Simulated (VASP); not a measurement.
# MnO (Fm-3m) in VASP: further runs, part 3 of 3

VASP 6.6.1. The steps go on from the part before.

### Step 5. Single point, RPBE+D4, collinear spin, ferromagnetic start

This run uses another cell than the first one, of 10.34 Å³/atom, 0.940 times its volume.

The input, INCAR:

```
PREC     = Accurate       # precision mode
ENCUT    = 600            # plane-wave cutoff, eV
EDIFF    = 1E-6           # SCF threshold, eV
ISMEAR   = -1             # smearing method
SIGMA    = 0.05           # smearing width, eV
LREAL    = F              # projectors in reciprocal space
LASPH    = T              # aspherical terms in the spheres
NELM     = 200            # most SCF steps
ALGO     = Normal         # electronic algorithm
ISIF     = 2              # what is computed and relaxed
LWAVE    = F              # write WAVECAR
LCHARG   = F              # write CHGCAR
ISPIN    = 2              # spin polarisation
MAGMOM   = 4 0            # initial moments
LORBIT   = 11             # projections on sites
LMAXMIX  = 4              # l up to which the mixer works
GGA      = RP             # functional
IVDW     = 13             # dispersion correction
NBANDS   = 22             # bands
GGA_COMPAT= F
```

The input, KPOINTS:

```
Automatic mesh
0
Gamma
  10 10 10
```

The input, POSCAR:

```
MnO
1.0
    0.0000000000      2.1785090927      2.1785090927
    2.1785090927      0.0000000000      2.1785090927
    2.1785090927      2.1785090927      0.0000000000
Mn O
1 1
Direct
    0.0000000000      0.0000000000      0.0000000000
    0.5000000000      0.5000000000      0.5000000000
```

Potentials or basis: VASP PAW PBE potentials, release 64 (Mn_sv, O).

Command:

```sh
cat potpaw_PBE.64/Mn_sv/POTCAR potpaw_PBE.64/O/POTCAR > POTCAR
mpirun -np 1 vasp_std > vasp.out
```

OUTCAR:

```text
PREC = Accurate
   ENCUT = 600
   EDIFF = 1E-6
   ISMEAR = -1
   LREAL = F
   LASPH = T
   NELM = 200
   ISIF = 2
   ISPIN = 2
   LORBIT = 11
   GGA = RP
   IVDW = 13

 ion  position               nearest neighbor table
   1  0.000  0.000  0.000-   2 2.18   2 2.18   2 2.18   2 2.18   2 2.18   2 2.18
   2  0.500  0.500  0.500-   1 2.18   1 2.18   1 2.18   1 2.18   1 2.18   1 2.18

  LATTYP: Found a face centered cubic cell.
 ALAT       =     4.3570181854

  Lattice vectors:

 A1 = (   0.0000000000,   2.1785090927,   2.1785090927)
 A2 = (   2.1785090927,   0.0000000000,   2.1785090927)
 A3 = (   2.1785090927,   2.1785090927,   0.0000000000)

Analysis of symmetry for initial positions (statically):
=====================================================================
 Subroutine PRICEL returns:
 Original cell was already a primitive cell.

 Routine SETGRP: Setting up the symmetry group for a
 face centered cubic supercell.

[... 799 lines left out ...]
      5     -10.1578      1.00000
      6       6.6310      1.00000
[... 589 lines left out ...]
     21      38.6603      0.00000
     22      39.4952      0.00000

 [... further k-points ...]

------------------------ aborting loop because EDIFF is reached ----------------------------------------

  DFT-D4 for vdW energy calculation

  Edisp (eV):   -1.03352

  FORCE on cell =-STRESS in cart. coord.  units (eV):
  Direction    XX          YY          ZZ          XY          YZ          ZX
  --------------------------------------------------------------------------------------
  -------------------------------------------------------------------------------------
  Total       0.84283     0.84283     0.84283     0.00000     0.00000     0.00000
  in kB      65.30449    65.30449    65.30449     0.00000     0.00000     0.00000
  external pressure =       65.30 kB  Pullay stress =        0.00 kB

 VOLUME and BASIS-vectors are now :
 -----------------------------------------------------------------------------
  energy-cutoff  :      600.00
  volume of cell :       20.68
      direct lattice vectors                 reciprocal lattice vectors
     0.000000000  2.178509093  2.178509093    -0.229514764  0.229514764  0.229514764
     2.178509093  0.000000000  2.178509093     0.229514764 -0.229514764  0.229514764
     2.178509093  2.178509093  0.000000000     0.229514764  0.229514764 -0.229514764

 POSITION                                       TOTAL-FORCE (eV/Angst)
 -----------------------------------------------------------------------------------
      0.00000      0.00000      0.00000        -0.000000     -0.000000      0.000000
      2.17851      2.17851      2.17851         0.000000      0.000000     -0.000000
 -----------------------------------------------------------------------------------
    total drift:                                0.000000      0.000000      0.000000

  FREE ENERGIE OF THE ION-ELECTRON SYSTEM (eV)
  ---------------------------------------------------
  free  energy   TOTEN  =       -16.7244427970 eV

  energy  without entropy=      -16.7139137970  energy(sigma->0) =      -16.71917830

 total charge

# of ion       s       p       d       tot
------------------------------------------
    1        2.116   6.023   4.707  12.846
    2        1.564   3.451   0.000   5.015
--------------------------------------------------
tot          3.680   9.475   4.707  17.861

 magnetization (x)

# of ion       s       p       d       tot
------------------------------------------
    1        0.025   0.013   4.044   4.082
    2        0.031   0.160   0.000   0.191
--------------------------------------------------
tot          0.056   0.173   4.044   4.273
```

stdout:

```text
POSCAR found type information on POSCAR MnO
 POSCAR found :  2 types and       2 ions
 scaLAPACK will be used
 -----------------------------------------------------------------------------
|                                                                             |
|                                                                             |
|     You enforced a specific xc type in the INCAR file but a different       |
|     I HOPE YOU KNOW WHAT YOU ARE DOING!                                     |
|                                                                             |
 -----------------------------------------------------------------------------

 LDA part: xc-table for (Slater+PW92), standard interpolation
 POSCAR, INCAR and KPOINTS ok, starting setup
 FFT: planning ... GRIDC
 FFT: planning ... GRID_SOFT
 FFT: planning ... GRID
 WAVECAR not read
 entering main loop
```

It took 76 s on 1 thread of Intel Xeon Platinum 8259CL at 2.50GHz (Skylake/Cascade Lake), shared host; peak memory 0.19 GiB.

Results:

```
Free energy                                           : -16.7244 eV
Pressure                                              : 6.5 GPa
Net moment                                            : 4.66 μB per cell
Site moments                                          : Mn +4.08; O +0.19 μB
Valence electrons inside the program's atomic spheres : Mn 12.85; O 5.01
Dispersion energy per atom                            : -0.517 eV
```

Caveat: the PAW data sets were made with another functional, which shifts forces and pressure a little; a cell with one magnetic atom can't hold antiferromagnetic order, which such compounds often take; semilocal functionals often make such compounds metallic where correlation or magnetic order opens a gap, which also shifts bond lengths; pairwise dispersion overbinds metals, which lowers pressure and volume. With open d or f shells a metallic result of RPBE can be an artefact of self-interaction; +U or a hybrid may open a gap.

### Step 6. Single point, r2SCAN, collinear spin, ferromagnetic start

The input, POSCAR:

```
MnO
1.0
    0.0000000000      2.2243740376      2.2243740376
    2.2243740376      0.0000000000      2.2243740376
    2.2243740376      2.2243740376      0.0000000000
Mn O
1 1
Direct
    0.0000000000      0.0000000000      0.0000000000
    0.5000000000      0.5000000000      0.5000000000
```

The input, INCAR.step1:

```
PREC = Accurate
ENCUT = 660
ISMEAR = -1
SIGMA = 0.05
LREAL = False
LASPH = True
NELM = 200
ISPIN = 2
MAGMOM = 4 0
LMAXMIX = 4
NBANDS = 20
GGA = PE
ALGO = Normal
EDIFF = 1E-5
LWAVE = True
LCHARG = False
GGA_COMPAT = False
```

The input, INCAR.step2:

```
PREC = Accurate
ENCUT = 660
EDIFF = 1E-6
ISMEAR = -1
SIGMA = 0.05
LREAL = False
LASPH = True
NELM = 200
ALGO = Normal
ISIF = 2
LWAVE = False
LCHARG = False
ISPIN = 2
MAGMOM = 4 0
LORBIT = 11
LMAXMIX = 4
METAGGA = R2SCAN
LMIXTAU = True
NBANDS = 20
ISTART = 1
GGA_COMPAT = False
```

The input, KPOINTS:

```
regular mesh
0
Gamma
  7 7 7
```

Potentials or basis: VASP PAW PBE potentials, release 64 (Mn_pv, O).

Command:

```sh
cat potpaw_PBE.64/Mn_pv/POTCAR potpaw_PBE.64/O/POTCAR > POTCAR
cp INCAR.step1 INCAR
mpirun -np 1 vasp_std > vasp.out
cp INCAR.step2 INCAR
mpirun -np 1 vasp_std > vasp.out
```

Wall time 4.6 min (1 thread of Intel Xeon 8259CL, shared host); peak memory 0.2 GiB.

The run converged. Its results:

| Item | Value |
| --- | --- |
| Free energy | -24.4924 eV |
| Pressure | 0.0 GPa |
| Net moment | 5.00 μB per cell |
| Site moments | Mn +4.54; O +0.23 μB |
| Valence electrons inside the program's atomic spheres | Mn 11.34; O 5.03 |

Levels at points of the mesh, in eV from the Fermi level:
Spin up:
```tsv
k point	band 10	band 11	band 12	band 13	band 14	band 15
(0.00, 0.00, 0.00)	-3.61	-3.12	-3.12	-0.16	14.65	16.96
```
Spin down:
| k point | band 5 | band 6 | band 7 | band 8 | band 9 | band 10 |
| --- | --- | --- | --- | --- | --- | --- |
| (0.00, 0.00, 0.00) | -3.31 | -3.31 | -3.31 | 1.61 | 1.85 | 1.85 |

Caveat: the PAW data sets were made with another functional, which shifts forces and pressure a little; a cell with one magnetic atom can't hold antiferromagnetic order, which such compounds often take; semilocal functionals often make such compounds metallic where correlation or magnetic order opens a gap, which also shifts bond lengths.

### Step 7. Summary

| task | level | potentials or basis | cell | k mesh | cutoff (eV) | second run | gap on the mesh (eV) | pressure (GPa) | moment (μB) | relaxed volume (Å³/atom) |
| --- | --- | --- | --- | --- | --- | --- | --- | --- | --- | --- |
| relaxation of cell and atoms | PBEsol | VASP PAW PBE potentials, release 64 (Mn_pv, O) | relaxed from a = 3.145 Å, angles 60.0°, 2 atoms | 10 × 10 × 10 | 600 | - | none | -0.1 | 4.46 | 10.15 |
| relaxation of cell and atoms | RPBE | VASP PAW PBE potentials, release 64 (Mn_pv, O) | relaxed from a = 3.145 Å, angles 60.0°, 2 atoms | 10 × 10 × 10 | 600 | - | none | 0.0 | 4.92 | 11.56 |
| relaxation of cell and atoms | revPBE | VASP PAW PBE potentials, release 64 (Mn_pv, O) | relaxed from a = 3.145 Å, angles 60.0°, 2 atoms | 10 × 10 × 10 | 600 | - | none | 0.0 | 4.89 | 11.42 |
| single point | RPBE+D4 | VASP PAW PBE potentials, release 64 (Mn_sv, O) | a = 3.081 Å, angles 60.0°, 2 atoms | 10 × 10 × 10 | 600 | valence_matched | none | 6.5 | 4.66 | - |
| single point | r2SCAN | VASP PAW PBE potentials, release 64 (Mn_pv, O) | a = 3.146 Å, angles 60.0°, 2 atoms | 7 × 7 × 7 | 660 | - | - | 0.0 | 5.00 | - |

Alike in all rows: spin collinear, ferromagnetic start; smearing fermi-dirac 0.05 eV.

Caveats: the PAW data sets were made with another functional, which shifts forces and pressure a little; a cell with one magnetic atom can't hold antiferromagnetic order, which such compounds often take; semilocal functionals often make such compounds metallic where correlation or magnetic order opens a gap, which also shifts bond lengths; pairwise dispersion overbinds metals, which lowers pressure and volume (some runs).

Absolute energies hang on the potentials; compare differences alone.
